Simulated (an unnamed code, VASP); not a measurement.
**One calculation of La3N, two programs**

```xyz
4
Lattice="5.0232 0.0000 0.0000 -2.5116 4.3502 0.0000 0.0000 0.0000 4.7387" Properties=species:S:1:pos:R:3 pbc="T T T"
La    0.0000    2.9001    2.3693
La    2.5116    1.4501    2.3693
La    0.0000    0.0000    0.0000
N     0.0000    0.0000    2.3693
```

Alike in both runs: task single point; functional PBE; k mesh 6 × 6 × 4; occupations gaussian, width 0.1 eV; no spin polarisation.

```csv
,VASP,unnamed code
version,VASP 6.6.1,unnamed code
potentials or method,"VASP PAW PBE potentials, release 64 (La, N)","scalar-relativistic, plane waves, PAW"
plane-wave cutoff (eV),520,420
valence electrons in the cell,38,38
```

|  | VASP | unnamed code | unnamed code less VASP |
| --- | --- | --- | --- |
| gap on the k mesh at the Fermi level (eV) | none | none | - |
| pressure (GPa) | 4.9 | 5.0 | +0.08 |
| traceless stress, the component that is largest in VASP (GPa) | 2.73 | 2.72 | -0.007 |

A gap of «none» marks a metal or a gap that the smearing closes.

Neither program's run includes spin-orbit coupling.

Time and hardware:

- unnamed code: 2.9 s of wall time on 1 thread of an Arm Neoverse V2, started by `dft run input.yaml --threads 1 --pin off --max-ram 2560MiB --backend cpu --events-out ev --progress --plain --runs-dir out`.

Each run was timed once on a host shared with other jobs, which can slow it. A time includes anything else that the run computed. The unnamed code was a development build. These times show the scale of the cost.
